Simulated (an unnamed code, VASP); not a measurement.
One calculation of WAu, two programs

```
CELL_PARAMETERS angstrom
3.84346 0.00000 0.00000
0.00000 3.84346 0.00000
0.00000 0.00000 4.85655
ATOMIC_POSITIONS crystal
W 0.00000 0.50000 0.23510
W 0.50000 0.00000 0.76490
Au 0.00000 0.00000 0.00000
Au 0.50000 0.50000 0.00000
```

Alike in both runs: task single point; functional PBE; k mesh 6 × 6 × 4; occupations gaussian, width 0.1 eV; no spin polarisation.

```csv
,VASP,unnamed code
version,VASP 6.6.1,unnamed code
potentials or method,"VASP PAW PBE potentials, release 64 (W_sv, Au)","scalar-relativistic, plane waves, PAW"
plane-wave cutoff (eV),520,420
valence electrons in the cell,50,66
```

VASP gave:

- gap on the k mesh at the Fermi level (eV): none
- rms of the force components (eV/Å): 7.218

Problem. Which values does the unnamed code return?

Solution. gap on the k mesh at the Fermi level (eV): none; rms of the force components (eV/Å): 7.090.

Atom by atom the forces differ by 0.128 eV/Å (rms over components). A gap of «none» marks a metal or a gap that the smearing closes. With one functional, cell and mesh, what is left measures potentials, basis and numerics. VASP's potentials hold 50 valence electrons a cell and the unnamed code's 66, so a difference there can come from the potentials and not from the codes.

Spin-orbit coupling is off throughout.

Time and hardware:

- unnamed code: 4.5 s of wall time on 1 thread of an Arm Neoverse V2, started by `dft run input.yaml --threads 1 --pin off --max-ram 2560MiB --backend cpu --events-out ev --progress --plain --runs-dir out`.

Each time is that of a single run on a shared host, so it is rough. A time includes anything else that the run computed. The unnamed code was a development build. These times show the scale of the cost.
